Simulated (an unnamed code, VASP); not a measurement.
## Lu in VASP and in the unnamed code

Contents of POSCAR:

```
Lu
1.0
    3.5048186286      0.0000000000      0.0000000000
   -1.7524093143      3.0352619680      0.0000000000
    0.0000000000      0.0000000000      5.4696750779
Lu
2
Direct
    0.3333333333      0.6666666667      0.2500000000
    0.6666666667      0.3333333333      0.7500000000
```

Contents of INCAR.step1:

```
  ALGO = Normal
  EDIFF = 1E-4
  ENCUT = 520
  GGA = PE
  ISMEAR = 1
  LASPH = T
  LCHARG = F
  LREAL = F
  LWAVE = T
  NBANDS = 32
  NELM = 80
  PREC = Accurate
  SIGMA = 0.3
```

Contents of INCAR.step2:

```
  ALGO = Normal
  EDIFF = 1E-6
  ENCUT = 520
  ISIF = 2
  ISMEAR = 1
  ISTART = 1
  LASPH = T
  LCHARG = F
  LMIXTAU = T
  LREAL = F
  LWAVE = F
  METAGGA = R2SCAN
  NBANDS = 32
  NELM = 80
  PREC = Accurate
  SIGMA = 0.3
```

KPOINTS

```
k-points
0
Gamma
  10 10 6
```

Input for the unnamed code:

```yaml
crystal:
  lattice:
    - [3.5048186286, 0.0, 0.0]
    - [-1.7524093143, 3.035261968, 0.0]
    - [0.0, 0.0, 5.4696750779]
  atoms:
    - { symbol: Lu, position: [0.3333333333, 0.6666666667, 0.25] }
    - { symbol: Lu, position: [0.6666666667, 0.3333333333, 0.75] }
hamiltonian:
  xc: r2scan
  pseudopotentials:
    kind: paw
    paw:
      Lu: "pseudopotentials/Lu.paw"
basis:
  ecutwfc: 500
  fft_grid_basis: typed
kpoints:
  mp_grid: { grid: [10, 10, 6], shift: [0, 0, 0] }
magnetization:
  spin_polarized: false
scf:
  occupations: { method: cold, width: 0.3 }
  lower_state_search: "off"
output:
  stress: true
```

Alike in both runs: task single point; functional r2SCAN; k mesh 10 × 10 × 6; no spin polarisation.

|  | VASP | unnamed code |
| --- | --- | --- |
| version | VASP 6.6.1 | unnamed code |
| potentials or method | VASP PAW PBE potentials, release 64 (Lu) | plane waves (500 eV) with PAW, scalar-relativistic |
| plane-wave cutoff (eV) | 520 | 500 |
| occupations | methfessel-paxton of order 1, width 0.3 eV | cold, width 0.3 eV |
| valence electrons in the cell | 50 | 50 |

```csv
,VASP,unnamed code,unnamed code less VASP
pressure (GPa),0.2,-0.2,-0.37
"traceless stress, the component that is largest in VASP (GPa)",-0.09,-0.09,+0.002
```

VASP's potentials were made for PBE, not for r2SCAN.

Neither program's run includes spin-orbit coupling.

Time and hardware:

- unnamed code: 9.4 s of wall time on 2 threads of an Arm Neoverse V2, started by `dft run input.yaml --threads 2 --pin off --max-ram 5120MiB --backend cpu --events-out ev --progress --plain --runs-dir out`.

Each time is that of a single run on a shared host, so it is rough. A run may also have computed things that aren't shown. The unnamed code was a development build. These times show the scale of the cost.
